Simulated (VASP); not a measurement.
# LiNbO3 (R3c) in VASP: further runs

The runs below take LiNbO3 through single point, with PBE.

Program: VASP 6.6.1. These are calculated values, not measurements. Logs are shortened: lines on timing, memory, paths and dates and some standing lists are left out, and cuts for length are marked.

### 1 The cell of the first run

The structure is trigonal, space group R3c (No. 161). Conventional cell: a = 5.045 Å, b = 5.045 Å, c = 13.582 Å, α = 90.00°, β = 90.00°, γ = 120.00°. Within 2.6 Å of Li (site symmetry 3) lie 6 O at 1.97 to 2.19 Å. Within 2.5 Å of Nb (site symmetry 3) lie 6 O at 1.88 to 2.10 Å. Within 2.5 Å of O (site symmetry 1) lie 2 Nb at 1.88 to 2.10 Å and 2 Li at 1.97 to 2.19 Å.

### 2 Single point, PBE (9.98 Å³/atom)

Input file INCAR:

```
  PREC = Accurate
  ENCUT = 520
  EDIFF = 1E-6
  ISMEAR = -1
  SIGMA = 0.02
  LREAL = F
  LASPH = T
  NELM = 80
  ALGO = Normal
  ISIF = 2
  LWAVE = F
  LCHARG = F
  GGA = PE
  NBANDS = 45
```

Input file KPOINTS:

```
Automatic mesh
0
Gamma
  7 7 7
```

Input file POSCAR:

```
LiNbO3
1.0
    2.5225313329      1.4563841441      4.5274216897
   -2.5225313329      1.4563841441      4.5274216897
    0.0000000000     -2.9127682881      4.5274216897
Li Nb O
2 2 6
Direct
    0.2787705265      0.2787705265      0.2787705265
    0.7787705265      0.7787705265      0.7787705265
   -0.0045950407     -0.0045950407     -0.0045950407
    0.4954049593      0.4954049593      0.4954049593
    0.0938190937      0.3707009696      0.7106044511
    0.7106044511      0.0938190937      0.3707009696
    0.3707009696      0.7106044511      0.0938190937
    0.2106044511      0.8707009696      0.5938190937
    0.8707009696      0.5938190937      0.2106044511
    0.5938190937      0.2106044511      0.8707009696
```

Potentials or basis: VASP PAW PBE potentials, release 64 (Li_sv, Nb_sv, O).

Launch:

```
> cat potpaw_PBE.64/Li_sv/POTCAR potpaw_PBE.64/Nb_sv/POTCAR potpaw_PBE.64/O/POTCAR > POTCAR
> mpirun -np 1 vasp_std > vasp.out
```

OUTCAR:

```text
PREC = Accurate
   ENCUT = 520
   EDIFF = 1E-6
   ISMEAR = -1
   LREAL = F
   LASPH = T
   NELM = 80
   ISIF = 2
   GGA = PE

 ion  position               nearest neighbor table
   1  0.279  0.279  0.279-  10 1.97   8 1.97   9 1.97   5 2.19   7 2.19   6 2.19
   2  0.779  0.779  0.779-   6 1.97   7 1.97   5 1.97   9 2.19   8 2.19  10 2.19
   3  0.995  0.995  0.995-   6 1.88   5 1.88   7 1.88   8 2.10   9 2.10  10 2.10
   4  0.495  0.495  0.495-  10 1.88   9 1.88   8 1.88   7 2.10   5 2.10   6 2.10
   5  0.094  0.371  0.711-   3 1.88   2 1.97   4 2.10   1 2.19
   6  0.711  0.094  0.371-   3 1.88   2 1.97   4 2.10   1 2.19
   7  0.371  0.711  0.094-   3 1.88   2 1.97   4 2.10   1 2.19
   8  0.211  0.871  0.594-   4 1.88   1 1.97   3 2.10   2 2.19
   9  0.871  0.594  0.211-   4 1.88   1 1.97   3 2.10   2 2.19
  10  0.594  0.211  0.871-   4 1.88   1 1.97   3 2.10   2 2.19

  LATTYP: Found a trigonal (rhomboedric) cell.
 ALAT       =     5.3834715804
 COS(alpha) =     0.5608849876

  Lattice vectors:

 A1 = (   2.5225313329,   1.4563841441,   4.5274216897)
 A2 = (  -2.5225313329,   1.4563841441,   4.5274216897)
 A3 = (   0.0000000000,  -2.9127682881,   4.5274216897)

Analysis of symmetry for initial positions (statically):
=====================================================================
 Subroutine PRICEL returns:
 Original cell was already a primitive cell.

 Routine SETGRP: Setting up the symmetry group for a
 trigonal (rhombohedral) supercell.

 Subroutine GETGRP returns: Found  6 space group operations
 (whereof  3 operations were pure point group operations)
 out of a pool of 12 trial point group operations.

The static configuration has the point symmetry C_3 .
 The point group associated with its full space group is C_3v.

Analysis of symmetry for dynamics (positions and initial velocities):
=====================================================================
 Subroutine PRICEL returns:
 Original cell was already a primitive cell.

 Routine SETGRP: Setting up the symmetry group for a
 trigonal (rhombohedral) supercell.

 Subroutine GETGRP returns: Found  6 space group operations
 (whereof  3 operations were pure point group operations)
 out of a pool of 12 trial point group operations.

The dynamic configuration has the point symmetry C_3 .
 The point group associated with its full space group is C_3v.

[... 119 lines left out ...]
   NFREE  =      0    steps in history (QN), initial steepest desc. (CG)
   ISIF   =      2    stress and relaxation
   ISYM   =      2    0-nonsym 1-usesym 2-fastsym
   POTIM  = 0.5000    time-step for ionic-motion
   TEBEG  =    0.0;   TEEND  =   0.0 temperature during run
   PSTRESS=    0.0 pullay stress
   NELECT =      68.0000    total number of electrons
   NUPDOWN=      -1.0000    fix difference up-down
   EMIN   =  10.00;   EMAX   =-10.00  energy-range for DOS
   EFERMI =   0.00;   METHOD = LEGACY
   ISMEAR =    -1;   SIGMA  =   0.02  broadening in eV -4-tet -1-fermi 0-gaus
   EFERMI_NEDOS =   21; number of points for ismear=-14 and -15
   IALGO  =     38    algorithm
   IMIX   =      4    mixing-type and parameters
     AMIX     =   0.40;   BMIX     =  1.00
     AMIX_MAG =   1.60;   BMIX_MAG =  1.00
  volume/ion in A,a.u.               =       9.98        67.35
  Fermi-wavevector in a.u.,A,eV,Ry     =   1.440587  2.722315 28.236057  2.075292
  Thomas-Fermi vector in A             =   2.559315
   LORBIT       =      0    0 simple, 1 ext, 2 COOP (PROOUT), +10 PAW based schemes
   GGA     = PE    functional components
   LHFCALC =     F    Hartree Fock is set to
   AEXX    =    0.0000 exact exchange contribution
   IVDW    =     0    specifies the selected vdW correction
   LEPSILON=     F    determine dielectric tensor
   LRPA    =     F    only Hartree local field effects (RPA)
 non-spin polarized calculation
  energy-cutoff  :      520.00
  volume of cell :       99.80
 maximum number of plane-waves:      2713
   NGX = 19   NGY = 19   NGZ = 19

 number of electron      67.9999998 magnetization

 Free energy of the ion-electron system (eV)
  ---------------------------------------------------
  ext. energy  EPLUGINS =         0.00000000
  ---------------------------------------------------
  free energy    TOTEN  =       -79.73877228 eV

  energy without entropy =      -79.73877228  energy(sigma->0) =      -79.73877228

 E-fermi :   4.5903     XC(G=0): -11.1611

 val. band max:        4.1162289546   @ k =   0.1429   0.1429   0.1429
 cond. band min:       7.7316458862   @ k =  -0.4286   0.2857   0.0000
 fundamental gap:      3.6154169317
 Fermi energy:         4.5902999224

 k-point     1 :       0.0000    0.0000    0.0000
  band No.  band energies     occupation
      1     -49.9926      2.00000
      2     -49.9724      2.00000
      3     -38.0712      2.00000
      4     -38.0672      2.00000
      5     -26.3310      2.00000
      6     -26.3310      2.00000
[... 1141 lines left out ...]
     44      13.7841      0.00000
     45      14.1000      0.00000

 [... further k-points ...]

------------------------ aborting loop because EDIFF is reached ----------------------------------------

  FORCE on cell =-STRESS in cart. coord.  units (eV):
  Direction    XX          YY          ZZ          XY          YZ          ZX
  --------------------------------------------------------------------------------------
  -------------------------------------------------------------------------------------
  Total        6.5993844      6.5993844      7.4470109      0.0000000      0.0000000     -0.0000000
  in kB      105.9495950    105.9495950    119.5577864      0.0000000      0.0000000     -0.0000000
  external PRESSURE =     110.4856588 kB  Pullay stress =       0.0000000 kB

 VOLUME and BASIS-vectors are now :
 -----------------------------------------------------------------------------
  energy-cutoff  :      520.00
  volume of cell :       99.80
      direct lattice vectors                 reciprocal lattice vectors
     2.522531333  1.456384144  4.527421690     0.198213593  0.114438672  0.073625422
    -2.522531333  1.456384144  4.527421690    -0.198213593  0.114438672  0.073625422
     0.000000000 -2.912768288  4.527421690     0.000000000 -0.228877343  0.073625422

 POSITION                                       TOTAL-FORCE (eV/Angst)
 -----------------------------------------------------------------------------------
      0.00000      0.00000      3.78634         0.000000      0.000000      0.005425
      0.00000      0.00000     10.57747         0.000000      0.000000      0.005425
      0.00000      0.00000     13.51985         0.000000     -0.000000     -0.036085
      0.00000      0.00000      6.72872         0.000000     -0.000000     -0.036085
     -0.69844     -1.39331      5.32028         0.013953     -0.007694      0.010220
      1.55586      0.09178      5.32028        -0.000313      0.015931      0.010220
     -0.85742      1.30152      5.32028        -0.013640     -0.008237      0.010220
     -1.66511     -0.15486      7.58400         0.013640     -0.008237      0.010220
      0.69844      1.51946      7.58400        -0.013953     -0.007694      0.010220
      0.96667     -1.36460      7.58400         0.000313      0.015931      0.010220
 -----------------------------------------------------------------------------------
    total drift:                               -0.000000     -0.000001     -0.000735

  FREE ENERGIE OF THE ION-ELECTRON SYSTEM (eV)
  ---------------------------------------------------
  free  energy   TOTEN  =       -79.7387722796 eV

  energy  without entropy=      -79.7387722796  energy(sigma->0) =      -79.73877228
```

OSZICAR:

```text
N       E                     dE             d eps       ncg     rms          rms(c)
DAV:   1     0.730554265723E+03    0.73055E+03   -0.37051E+04  3960   0.161E+03
DAV:   2    -0.333548101997E+02   -0.76391E+03   -0.73868E+03  5055   0.553E+02
DAV:   3    -0.925325096523E+02   -0.59178E+02   -0.58678E+02  5944   0.142E+02
DAV:   4    -0.978769134061E+02   -0.53444E+01   -0.53317E+01  6920   0.378E+01
DAV:   5    -0.981174386300E+02   -0.24053E+00   -0.24046E+00  5923   0.620E+00    0.278E+01
DAV:   6    -0.796693922839E+02    0.18448E+02   -0.74732E+01  5656   0.541E+01    0.895E+00
DAV:   7    -0.797216862841E+02   -0.52294E-01   -0.73967E+00  6160   0.153E+01    0.555E+00
DAV:   8    -0.797321219946E+02   -0.10436E-01   -0.81329E-01  6352   0.598E+00    0.159E+00
DAV:   9    -0.797335164743E+02   -0.13945E-02   -0.10615E-01  5714   0.246E+00    0.933E-01
DAV:  10    -0.797387432047E+02   -0.52267E-02   -0.29966E-02  5144   0.122E+00    0.128E-01
DAV:  11    -0.797386892510E+02    0.53954E-04   -0.24615E-03  5986   0.294E-01    0.479E-02
DAV:  12    -0.797387666227E+02   -0.77372E-04   -0.21176E-04  5952   0.107E-01    0.164E-02
DAV:  13    -0.797387757271E+02   -0.91045E-05   -0.57048E-05  6141   0.512E-02    0.187E-02
DAV:  14    -0.797387732820E+02    0.24452E-05   -0.20373E-05  5680   0.341E-02    0.576E-03
DAV:  15    -0.797387722559E+02    0.10261E-05   -0.15998E-06  3379   0.141E-02    0.308E-03
DAV:  16    -0.797387722796E+02   -0.23762E-07   -0.37488E-07  2635   0.609E-03
   1 F= -.79738772E+02 E0= -.79738772E+02  d E =-.206763E-11
```

It took 3.1 min on 1 thread of AMD EPYC 9R45 (Zen 5), shared host; peak memory 0.3 GiB.

What came out:

| Quantity | Value |
| --- | --- |
| Free energy | -79.7388 eV |
| Largest force | 0.036 eV/Å |
| Band gap on the k mesh | 3.62 eV (least direct gap 3.71 eV) |

Forces on the atoms (eV/Å):
```
Li   0.000  0.000  0.005
Li   0.000  0.000  0.005
Nb   0.000  0.000 -0.036
Nb   0.000  0.000 -0.036
O    0.014 -0.008  0.010
O    0.000  0.016  0.010
O   -0.014 -0.008  0.010
O    0.014 -0.008  0.010
O   -0.014 -0.008  0.010
O    0.000  0.016  0.010
```

Levels at points of the mesh, in eV from the valence-band top:
| k point | band 30 | band 31 | band 32 | band 33 | band 34 | band 35 | band 36 | band 37 | band 38 | band 39 |
| --- | --- | --- | --- | --- | --- | --- | --- | --- | --- | --- |
| (0.00, 0.00, 0.00) | -0.69 | -0.60 | -0.46 | -0.02 | -0.02 | 3.75 | 3.75 | 4.12 | 5.16 | 5.16 |

Caveat: the cutoff is under 1.25 times the usual one of these potentials, so pressure, stress and relaxed cells hold a basis-set (Pulay) error.

### 3 Single point, PBE (10.19 Å³/atom)

This run uses another cell than the first one, of 10.19 Å³/atom.

Input file INCAR:

```
SYSTEM = LiNbO3
  PREC = Accurate
  ENCUT = 520
  EDIFF = 1E-6
  ISMEAR = -1
  SIGMA = 0.02
  LREAL = .False.
  LASPH = .True.
  NELM = 60
  ALGO = Normal
  ISIF = 2
  LWAVE = .False.
  LCHARG = .False.
  GGA = PE
  NBANDS = 45
```

Input file KPOINTS:

```
regular mesh
0
Gamma
  7 7 7
  0 0 0
```

Input file POSCAR:

```
LiNbO3
1.0
    2.5402962233      1.4666407084      4.5593059915
   -2.5402962233      1.4666407084      4.5593059915
    0.0000000000     -2.9332814167      4.5593059915
Li Nb O
2 2 6
Direct
    0.2780254456      0.2780254456      0.2780254456
    0.7780254456      0.7780254456      0.7780254456
   -0.0046595056     -0.0046595056     -0.0046595056
    0.4953404944      0.4953404944      0.4953404944
    0.0968570446      0.3666630911      0.7124139244
    0.7124139244      0.0968570446      0.3666630911
    0.3666630911      0.7124139244      0.0968570446
    0.2124139244      0.8666630911      0.5968570446
    0.8666630911      0.5968570446      0.2124139244
    0.5968570446      0.2124139244      0.8666630911
```

Potentials or basis: VASP PAW PBE potentials, release 64 (Li_sv, Nb_sv, O).

Launch:

```
> cat potpaw_PBE.64/Li_sv/POTCAR potpaw_PBE.64/Nb_sv/POTCAR potpaw_PBE.64/O/POTCAR > POTCAR
> mpirun -np 1 vasp_std > vasp.out
```

Run time: 3.1 min. Hardware: 1 thread of AMD EPYC 9R45 (Zen 5), shared host; peak memory 0.3 GiB.

Results (log left out):

| Item | Value |
| --- | --- |
| Free energy | -79.8699 eV |
| Largest force | 0.017 eV/Å |
| Band gap on the k mesh | 3.59 eV (least direct gap 3.69 eV) |

Forces on the atoms (eV/Å):
```
Li   0.000  0.000  0.003
Li   0.000  0.000  0.003
Nb   0.000  0.000 -0.016
Nb   0.000  0.000 -0.016
O    0.012 -0.010  0.005
O    0.003  0.016  0.005
O   -0.015 -0.005  0.005
O    0.015 -0.005  0.005
O   -0.012 -0.010  0.005
O   -0.003  0.016  0.005
```

Levels at points of the mesh, in eV from the valence-band top:
```tsv
k point	band 32	band 33	band 34	band 35	band 36	band 37
(0.00, 0.00, 0.00)	-0.51	-0.02	-0.02	3.68	3.68	4.07
```

Caveat: the cutoff is under 1.25 times the usual one of these potentials, so pressure, stress and relaxed cells hold a basis-set (Pulay) error.

### 4 Single point, PBE (z stretched by -3 %, then relaxed in part)

Input file INCAR:

```
PREC = Accurate
ENCUT = 520
EDIFF = 1E-7
ISMEAR = -1
SIGMA = 0.02
LREAL = False
LASPH = True
NELM = 80
ALGO = Normal
ISIF = 2
LWAVE = False
LCHARG = True
GGA = PE
LELF = True
LVHAR = True
NBANDS = 45
```

Input file KPOINTS:

```
Automatic mesh
0
Gamma
  7 7 7
```

Input file POSCAR:

```
LiNbO3
1.0
    2.5750991265      1.4867341739      4.4831169000
   -2.5750991265      1.4867341739      4.4831169000
    0.0000000000     -2.9734683477      4.4831169000
Li Nb O
2 2 6
Direct
    0.2760421378      0.2760421378      0.2760421378
    0.7760421378      0.7760421378      0.7760421378
   -0.0041321906     -0.0041321906     -0.0041321906
    0.4958678094      0.4958678094      0.4958678094
    0.1005277239      0.3631667495      0.7136955796
    0.7136955796      0.1005277239      0.3631667495
    0.3631667495      0.7136955796      0.1005277239
    0.2136955796      0.8631667495      0.6005277239
    0.8631667495      0.6005277239      0.2136955796
    0.6005277239      0.2136955796      0.8631667495
```

Launch:

```
> cat potpaw_PBE.64/Li_sv/POTCAR potpaw_PBE.64/Nb_sv/POTCAR potpaw_PBE.64/O/POTCAR > POTCAR
> mpirun -np 1 vasp_std > vasp.out
```

It took 3.3 min on 1 thread of AMD EPYC 9R45 (Zen 5), shared host; peak memory 0.3 GiB.

Results (log left out):

```
Free energy            : -79.8767 eV
Largest force          : 0.018 eV/Å
Band gap on the k mesh : 3.59 eV (least direct gap 3.68 eV)
```

Forces in eV/Å, atoms in the order of the input:
```
Li   0.000  0.000 -0.001
Li   0.000  0.000 -0.001
Nb   0.000  0.000 -0.014
Nb   0.000  0.000 -0.014
O    0.015 -0.009  0.005
O    0.000  0.017  0.005
O   -0.015 -0.008  0.005
O    0.015 -0.008  0.005
O   -0.015 -0.009  0.005
O    0.000  0.017  0.005
```

Levels at points of the mesh, in eV from the valence-band top:
| k point | band 30 | band 31 | band 32 | band 33 | band 34 | band 35 | band 36 | band 37 | band 38 | band 39 |
| --- | --- | --- | --- | --- | --- | --- | --- | --- | --- | --- |
| (0.00, 0.00, 0.00) | -0.63 | -0.52 | -0.40 | -0.03 | -0.03 | 3.66 | 3.66 | 3.96 | 5.13 | 5.13 |

Caveat: the cell differs from its parent crystal (z stretched by -3 %, then relaxed in part); the cutoff is under 1.25 times the usual one of these potentials, so pressure, stress and relaxed cells hold a basis-set (Pulay) error. A k mesh can miss the band edges.

### 5 Summary

| cell | gap on the mesh (eV) | largest force (eV/Å) |
| --- | --- | --- |
| a = 5.383 Å, angles 55.9°, 10 atoms, atomic positions A | 3.62 | 0.04 |
| a = 5.421 Å, angles 55.9°, 10 atoms, atomic positions B | 3.59 | 0.02 |
| a = 5.380 Å, angles 57.2°, 10 atoms, atomic positions C | 3.59 | 0.02 |

Alike in all rows: task single point; level PBE; potentials or basis VASP PAW PBE potentials, release 64 (Li_sv, Nb_sv, O); no spin polarisation; k mesh 7 × 7 × 7; cutoff (eV) 520; smearing fermi-dirac 0.02 eV.

Caveats: the cutoff is under 1.25 times the usual one of these potentials, so pressure, stress and relaxed cells hold a basis-set (Pulay) error.

Total energies depend on the potentials used, so only differences within one code and one set of settings carry meaning.
